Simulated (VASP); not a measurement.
# Pt (P6/mmm) in VASP: relaxation of cell and atoms with PBEsol

Aim: the relaxation of cell and atoms of Pt with PBEsol.

Everything below comes from runs of VASP 6.6.1. Logs are shortened: lines on timing, memory, paths and dates and some standing lists are left out, and cuts for length are marked.

## 1. The cell of the first run

The structure is hexagonal, space group P6/mmm (No. 191). The conventional cell has a = 4.700 Å, b = 4.700 Å, c = 2.881 Å, α = 90.00°, β = 90.00°, γ = 120.00°. Within 3.8 Å of Pt (site symmetry 6/mmm) lie 14 Pt at 2.88 to 3.07 Å. Within 3.6 Å of Pt (site symmetry -6m2) lie 11 Pt at 2.71 to 3.07 Å.

This isn't the form of Pt at room conditions, which is fcc.

## 2. Relaxation of cell and atoms, PBEsol

Contents of INCAR:

```
SYSTEM = Pt
ALGO     = Normal         ! electronic algorithm
EDIFF    = 1E-7           ! SCF threshold, eV
EDIFFG   = -0.04          ! ionic threshold
ENCUT    = 500            ! plane-wave cutoff, eV
GGA      = PS             ! functional
GGA_COMPAT= .False.      
IBRION   = 2              ! ionic algorithm
ISIF     = 3              ! what is computed and relaxed
ISMEAR   = 0              ! smearing method
LASPH    = .True.         ! aspherical terms in the spheres
LCHARG   = .False.        ! write CHGCAR
LREAL    = .False.        ! projectors in reciprocal space
LWAVE    = .False.        ! write WAVECAR
NELM     = 120            ! most SCF steps
NELMIN   = 4            
NSW      = 90             ! ionic steps
PREC     = Accurate       ! precision mode
SIGMA    = 0.1            ! smearing width, eV
```

Contents of KPOINTS:

```
k-points
0
Gamma
  6 6 6
  0 0 0
```

Contents of POSCAR:

```
Pt
1.0
    4.7001077127      0.0000000000      0.0000000000
   -2.3500538564      4.0704126797      0.0000000000
    0.0000000000      0.0000000000      2.8813703804
Pt
3
Direct
    0.0000000000      0.0000000000      0.0000000000
    0.3333333333      0.6666666667      0.5000000000
    0.6666666667      0.3333333333      0.5000000000
```

Potentials or basis: VASP PAW PBE potentials, release 64 (Pt).

Launch:

```console
$ cat potpaw_PBE.64/Pt/POTCAR > POTCAR
$ mpirun -np 1 vasp_std > vasp.out
```

OUTCAR:

```text
SYSTEM = Pt
   EDIFF = 1E-7
   EDIFFG = -0.04
   ENCUT = 500
   GGA = PS
   IBRION = 2
   ISIF = 3
   ISMEAR = 0
   LASPH = .True.
   LREAL = .False.
   NELM = 120
   NELMIN = 4
   NSW = 90
   PREC = Accurate

 ion  position               nearest neighbor table
   1  0.000  0.000  0.000-   2 3.07   3 3.07   2 3.07   3 3.07   3 3.07   3 3.07   2 3.07   2 3.07
                             3 3.07   3 3.07   2 3.07   2 3.07
   2  0.333  0.667  0.500-   3 2.71   3 2.71   3 2.71   1 3.07   1 3.07   1 3.07   1 3.07   1 3.07
                             1 3.07
   3  0.667  0.333  0.500-   2 2.71   2 2.71   2 2.71   1 3.07   1 3.07   1 3.07   1 3.07   1 3.07
                             1 3.07

  LATTYP: Found a hexagonal cell.
 ALAT       =     4.7001077127
 C/A-ratio  =     0.6130434783

  Lattice vectors:

 A1 = (   4.7001077127,   0.0000000000,   0.0000000000)
 A2 = (  -2.3500538564,   4.0704126797,   0.0000000000)
 A3 = (   0.0000000000,   0.0000000000,   2.8813703804)

Analysis of symmetry for initial positions (statically):
=====================================================================
 Subroutine PRICEL returns:
 Original cell was already a primitive cell.

 Routine SETGRP: Setting up the symmetry group for a
 hexagonal supercell.

 Subroutine GETGRP returns: Found 24 space group operations
 (whereof 24 operations were pure point group operations)
 out of a pool of 24 trial point group operations.

The static configuration has the point symmetry D_6h.

Analysis of symmetry for dynamics (positions and initial velocities):
=====================================================================
 Subroutine PRICEL returns:
 Original cell was already a primitive cell.

 Routine SETGRP: Setting up the symmetry group for a
 hexagonal supercell.

 Subroutine GETGRP returns: Found 24 space group operations
 (whereof 24 operations were pure point group operations)
 out of a pool of 24 trial point group operations.

The dynamic configuration has the point symmetry D_6h.

 Subroutine INISYM returns: Found 24 space group operations
 (whereof 24 operations are pure point group operations),
 and found     1 'primitive' translations

----------------------------------------------------------------------------------------

                                     Primitive cell

  volume of cell :      55.1246

  direct lattice vectors                    reciprocal lattice vectors
     4.700107713  0.000000000  0.000000000     0.212761081  0.122837668  0.000000000
    -2.350053856  4.070412680  0.000000000     0.000000000  0.245675335  0.000000000
     0.000000000  0.000000000  2.881370380     0.000000000  0.000000000  0.347057083

  length of vectors
     4.700107713  4.700107713  2.881370380     0.245675335  0.245675335  0.347057083

[... 85 lines left out ...]
   NSW    =     90    number of steps for IOM
   IBRION =      2    ionic relax: 0-MD 1-quasi-New 2-CG
   NFREE  =      1    steps in history (QN), initial steepest desc. (CG)
   ISIF   =      3    stress and relaxation
   ISYM   =      2    0-nonsym 1-usesym 2-fastsym
   POTIM  = 0.5000    time-step for ionic-motion
   TEBEG  =    0.0;   TEEND  =   0.0 temperature during run
   PSTRESS=    0.0 pullay stress
   NELECT =      30.0000    total number of electrons
   NUPDOWN=      -1.0000    fix difference up-down
   EMIN   =  10.00;   EMAX   =-10.00  energy-range for DOS
   EFERMI =   0.00;   METHOD = LEGACY
   ISMEAR =     0;   SIGMA  =   0.10  broadening in eV -4-tet -1-fermi 0-gaus
   EFERMI_NEDOS =   21; number of points for ismear=-14 and -15
   IALGO  =     38    algorithm
   IMIX   =      4    mixing-type and parameters
     AMIX     =   0.40;   BMIX     =  1.00
     AMIX_MAG =   1.60;   BMIX_MAG =  1.00
  volume/ion in A,a.u.               =      18.37       124.00
  Fermi-wavevector in a.u.,A,eV,Ry     =   1.336596  2.525800 24.306654  1.786489
  Thomas-Fermi vector in A             =   2.465210
   LORBIT       =      0    0 simple, 1 ext, 2 COOP (PROOUT), +10 PAW based schemes
   GGA     = PS    functional components
   LHFCALC =     F    Hartree Fock is set to
   AEXX    =    0.0000 exact exchange contribution
   IVDW    =     0    specifies the selected vdW correction
   LEPSILON=     F    determine dielectric tensor
   LRPA    =     F    only Hartree local field effects (RPA)
 conjugate gradient relaxation of ions
 non-spin polarized calculation
 Gauss-broadening in eV      SIGMA  =   0.10
  energy-cutoff  :      500.00
  volume of cell :       55.12
 maximum number of plane-waves:      1428
 NGX is ok and might be reduce to    36

--------------------------------------- Ionic step        1  -------------------------------------------

 number of electron      30.0000008 magnetization

 Free energy of the ion-electron system (eV)
  ---------------------------------------------------
  ext. energy  EPLUGINS =         0.00000000
  ---------------------------------------------------
  free energy    TOTEN  =       -19.39376667 eV

  energy without entropy =      -19.35189022  energy(sigma->0) =      -19.37282844

 E-fermi :   7.6126     XC(G=0): -12.4687

 val. band max:        7.6119867427   @ k =   0.1667   0.0000   0.1667
 cond. band min:       7.6136525961   @ k =   0.3333   0.3333   0.5000
 fundamental gap:      0.0016658534
 Fermi energy:         7.6125648769

 k-point     1 :       0.0000    0.0000    0.0000
  band No.  band energies     occupation
      1      -0.5755      2.00000
      2       2.7478      2.00000
      3       4.1156      2.00000
      4       4.3926      2.00000
      5       4.3926      2.00000
      6       4.4630      2.00000
[... 623 lines left out ...]
  FREE ENERGIE OF THE ION-ELECTRON SYSTEM (eV)
  ---------------------------------------------------
  free  energy   TOTEN  =       -20.4005837257 eV

  energy  without entropy=      -20.3657583196  energy(sigma->0) =      -20.38317102

[... ionic steps 4 to 7 ...]

--------------------------------------- Ionic step        8  -------------------------------------------

 number of electron      30.0000002 magnetization

------------------------ aborting loop because EDIFF is reached ----------------------------------------
[... 69 lines left out ...]
--------------------------------------- Ionic step       10  -------------------------------------------

 number of electron      30.0000001 magnetization

 Free energy of the ion-electron system (eV)
  ---------------------------------------------------
  ext. energy  EPLUGINS =         0.00000000
  ---------------------------------------------------
  free energy    TOTEN  =       -20.42618071 eV

  energy without entropy =      -20.39359679  energy(sigma->0) =      -20.40988875

 E-fermi :  10.6391     XC(G=0): -13.5069

 val. band max:       10.6390046729   @ k =   0.3333   0.3333   0.5000
 cond. band min:      10.6429677513   @ k =   0.1667   0.0000   0.1667
 fundamental gap:      0.0039630784
 Fermi energy:        10.6390792798

 k-point     1 :       0.0000    0.0000    0.0000
  band No.  band energies     occupation
      1       0.6608      2.00000
      2       4.1338      2.00000
      3       5.8646      2.00000
      4       6.3645      2.00000
      5       6.3645      2.00000
      6       6.4007      2.00000
[... 549 lines left out ...]
  FREE ENERGIE OF THE ION-ELECTRON SYSTEM (eV)
  ---------------------------------------------------
  free  energy   TOTEN  =       -20.4261807065 eV

  energy  without entropy=      -20.3935967869  energy(sigma->0) =      -20.40988875

 reached required accuracy - stopping structural energy minimisation
```

Wall time 2.7 min (1 thread of Intel Xeon 8481C, shared host); peak memory 0.2 GiB.

What came out:

- Free energy: -20.4262 eV
- Relaxed volume: 15.36 Å³/atom
- Relaxed cell: a = 4.458 Å, b = 4.458 Å, c = 2.677 Å, α = 90.00°, β = 90.00°, γ = 120.00°
- Space group after relaxing (to 0.1 Å): P6/mmm (No. 191)
- Pressure after relaxing: 0.0 GPa
- Band gap on the k mesh: zero (bands 15 and 16 overlap by 1.54 eV)

Final structure:
```xyz
3
Lattice="4.4578 0.0000 0.0000 -2.2289 3.8606 0.0000 0.0000 0.0000 2.6772" Properties=species:S:1:pos:R:3 pbc="T T T"
Pt    0.0000    0.0000    0.0000
Pt    0.0000    2.5737    1.3386
Pt    2.2289    1.2869    1.3386
```

Caveat: the k points lie up to 0.39 Å⁻¹ apart in the final cell, too coarse for converged energies and pressures of a metal; the volume moved by over 15 % at a fixed basis, so the end points are rough; the PAW data sets were made with another functional, which shifts forces and pressure a little; spin-orbit coupling is left out, which moves the levels of the heavy elements.
